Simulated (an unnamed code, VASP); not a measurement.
# Two plane-wave programs on Na2Sr

INCAR

```
SYSTEM = Na2Sr
ALGO = Normal ; EDIFF = 1E-7
EDIFFG = -0.04 ; ENCUT = 600
GGA = PE ; IBRION = 2
ISIF = 3 ; ISMEAR = 0
LASPH = .True. ; LCHARG = .False.
LREAL = .False. ; LWAVE = .False.
NELM = 100 ; NSW = 90
PREC = Accurate ; SIGMA = 0.1
```

File KPOINTS:

```
k-points
0
Gamma
  6 6 6
  0 0 0
```

The input POSCAR:

```
Na2Sr
1.0
   -1.9376856670      1.9376856670      4.7533851518
    1.9376856670     -1.9376856670      4.7533851518
    1.9376856670      1.9376856670     -4.7533851518
Na Sr
2 1
Direct
    0.6650000000      0.6650000000      0.0000000000
    0.3350000000      0.3350000000      0.0000000000
    0.0000000000      0.0000000000      0.0000000000
```

Input for the unnamed code:

```yaml
crystal:
  lattice:
    - [-1.937685667, 1.937685667, 4.7533851518]
    - [1.937685667, -1.937685667, 4.7533851518]
    - [1.937685667, 1.937685667, -4.7533851518]
  atoms:
    - { symbol: Na, position: [0.665, 0.665, 0.0] }
    - { symbol: Na, position: [0.335, 0.335, 0.0] }
    - { symbol: Sr, position: [0.0, 0.0, 0.0] }
basis:
  ecutwfc: 420
kpoints:
  mp_grid: { grid: [6, 6, 6] }
hamiltonian:
  xc: pbe
scf:
  occupations: { method: gaussian, width: 0.1 }
  lower_state_search: "off"
output:
  forces: true
  stress: true
  eigenvalues: true
relax:
  adjacent_minimum: "off"
  f_tol: 0.04
  max_steps: 70
  cell: { stress_tol: 0.4 }
```

Alike in both runs: task relaxation of cell and atoms; functional PBE; k mesh 6 × 6 × 6; occupations gaussian, width 0.1 eV; no spin polarisation.

```csv
,VASP,unnamed code
version,VASP 6.6.1,unnamed code
potentials or method,"VASP PAW PBE potentials, release 64 (Na_pv, Sr_sv), cutoff 600 eV","scalar-relativistic, plane waves, PAW"
valence electrons in the cell,24,28
```

|  | VASP | unnamed code | unnamed code less VASP |
| --- | --- | --- | --- |
| gap on the k mesh at the Fermi level, each at its own relaxed structure (eV) | none | none | - |
| relaxed volume (Å³/atom) | 42.77 | 42.78 | +0.012 |
| relaxed cell length with the largest relative difference (Å) | 7.597 | 7.456 | -0.1410 |

A gap of «none» marks a metal or a gap that the smearing closes. VASP's potentials hold 24 valence electrons a cell and the unnamed code's 28, so a difference there can come from the potentials and not from the codes.

The k mesh is coarse, so the values compare programs but aren't converged. Noted on VASP's run: the volume moved by over 15 %.

Cost of the runs:

- unnamed code: 39 s of wall time on 1 thread of an Arm Neoverse V1, started by `dft run input.yaml --threads 1 --pin off --max-ram 2560MiB --backend cpu --events-out ev --progress --plain --runs-dir out`.

Each run was timed once on a shared host, so it is rough. The unnamed code's time covers its whole relaxation, of 12 steps. The unnamed code was a development build. These times show the scale of the cost.
